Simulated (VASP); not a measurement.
Input of a VASP 6.6.1 run:

INCAR

```
PREC     = Accurate       # precision mode
ENCUT    = 500            # plane-wave cutoff, eV
EDIFF    = 1E-6           # SCF threshold, eV
ISMEAR   = 0              # smearing method
SIGMA    = 0.02           # smearing width, eV
LREAL    = F              # projectors in reciprocal space
LASPH    = T              # aspherical terms in the spheres
NELM     = 120            # most SCF steps
ALGO     = Normal         # electronic algorithm
ISIF     = 2              # what is computed and relaxed
LWAVE    = F              # write WAVECAR
LCHARG   = F              # write CHGCAR
GGA      = PE             # functional
NBANDS   = 15             # bands
GGA_COMPAT= F
```

File KPOINTS:

```
Automatic mesh
0
Gamma
  6 6 6
```

File POSCAR:

```
CsCl
1.0
    0.0000000000      3.6598419000      3.6598419000
    3.6598419000      0.0000000000      3.6598419000
    3.6598419000      3.6598419000      0.0000000000
Cs Cl
1 1
Direct
    0.0000000000      0.0000000000      0.0000000000
    0.5000000000      0.5000000000      0.5000000000
```

Potentials or basis: VASP PAW PBE potentials, release 64 (Cs_sv, Cl).

Run with:

```sh
$ cat potpaw_PBE.64/Cs_sv/POTCAR potpaw_PBE.64/Cl/POTCAR > POTCAR
$ mpirun -np 1 vasp_std > vasp.out
```

(1) Predict the band gap on the k mesh.

(2) Predict the pressure.

## Answers

(1) 4.55 eV, direct.

(2) -1.0 GPa.

Caveat: the cell differs from its parent crystal (strained); spin-orbit coupling is left out, which moves the levels of the heavy elements.

Run time: the PBE single point behind this (2 atoms in its input) took 40 s on one MPI rank of Intel Xeon 8259CL. The host was shared with other jobs.
